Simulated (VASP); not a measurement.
A run of VASP 6.6.1 is set up as follows.

File INCAR:

```
SYSTEM = InAs
ALGO     = Normal         ! electronic algorithm
DIPOL    = 0.5 0.5 0.384
EDIFF    = 1E-6           ! SCF threshold, eV
ENCUT    = 400            ! plane-wave cutoff, eV
GGA      = PE             ! functional
GGA_COMPAT= .FALSE.      
IDIPOL   = 3            
ISIF     = 2              ! what is computed and relaxed
ISMEAR   = 0              ! smearing method
IVDW     = 12             ! dispersion correction
LASPH    = .TRUE.         ! aspherical terms in the spheres
LCHARG   = .TRUE.         ! write CHGCAR
LDIPOL   = .TRUE.       
LELF     = .TRUE.         ! ELF
LREAL    = .FALSE.        ! projectors in reciprocal space
LVACPOTAV= .TRUE.       
LVHAR    = .TRUE.       
LWAVE    = .FALSE.        ! write WAVECAR
NBANDS   = 26             ! bands
NELM     = 120            ! most SCF steps
NELMDL   = -8           
PREC     = Accurate       ! precision mode
SIGMA    = 0.05           ! smearing width, eV
```

KPOINTS

```
k-points
0
G
  6 6 1
  0 0 0
```

POSCAR

```
InAs
1.0
    4.3353545871      0.0000000000      0.0000000000
   -2.1676772936      3.7545272069      0.0000000000
    0.0000000000      0.0000000000     18.8390631830
In As
2 2
Direct
    0.3333333333      0.6666666667      0.2744049182
    0.4444444444      1.2222222222      0.5297006059
    0.6666666667      0.3333333333      0.2388653807
    0.7777777778      0.8888888889      0.4941610685
```

Potentials or basis: VASP PAW PBE potentials, release 64 (In_d, As).

Run with:

```console
$ cat potpaw_PBE.64/In_d/POTCAR potpaw_PBE.64/As/POTCAR > POTCAR
$ mpirun -np 1 vasp_std > vasp.out
```

(1) Estimate the largest force.

(2) What does it give for the band gap on the k mesh?

(3) Estimate the dispersion energy per atom.

Answers

(1) 0.139 eV/Å.

(2) 0.10 eV.

(3) -0.172 eV.

Caveat: the cell differs from its parent crystal (layers slid over each other); semilocal functionals underestimate gaps, and a narrow one can read as zero; spin-orbit coupling is left out, which moves the levels of the heavy elements.

Timing: the PBE+D3(BJ) single point behind this (4 atoms in its input) took 2.6 min of wall time on one MPI rank of Intel Xeon (Emerald Rapids). The host was shared with other jobs, which can slow a run.
